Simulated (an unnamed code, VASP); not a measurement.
**PbI2 in VASP and in the unnamed code**

```
Pb I
1.0
     4.49344    0.00000    0.00000
    -2.24672    3.89143    0.00000
     0.00000    0.00000    6.88270
Pb I
1 2
Direct
  0.00000 0.00000 0.00000
  0.66667 0.33333 0.73500
  0.33333 0.66667 0.26500
```

Change from the starting cell: volume scaled by 0.96.

Alike in both runs: task single point; functional PBEsol; k mesh 7 × 7 × 4; occupations fermi-dirac, width 0.05 eV; no spin polarisation.

```csv
,VASP,unnamed code
version,VASP 6.6.1,unnamed code
potentials or method,"VASP PAW PBE potentials, release 64 (Pb_d, I), cutoff 500 eV","all-electron LAPW, scalar-relativistic"
```

```csv
,VASP,unnamed code,unnamed code less VASP
gap on the k mesh at the Fermi level (eV),2.07,2.07,0.000
least direct gap on the mesh (eV),2.07,2.07,0.000
pressure (GPa),1.3,1.3,+0.01
"traceless stress, the component that is largest in VASP (GPa)",0.10,0.10,-0.002
rms of the force components (eV/Å),0.107,0.106,-0.0008
```

VASP's potentials were made for PBE, not for PBEsol. Atom by atom the forces differ by 0.001 eV/Å (rms over components). The unnamed code ran all-electron here, and VASP with PAW potentials.

Spin-orbit coupling is off throughout.

Cost of the runs:

|  | VASP | unnamed code |
| --- | --- | --- |
| wall time | not given | 5.3 s |
| run on | 1 core | 2 threads |
| processor | Intel Xeon Platinum 8488C (Sapphire Rapids) | Intel Xeon 6975P-C (Granite Rapids) |
| launch command | `mpirun -np 1 vasp_std > vasp.out` | `dft run input.yaml --threads 2 --pin off --max-ram 8192MiB --backend cpu --events-out ev --progress --plain --runs-dir out` |

Each time is that of a single run on a host shared with other jobs, which can slow it. A time includes anything else that the run computed. The unnamed code was a development build. These times show the scale of the cost.
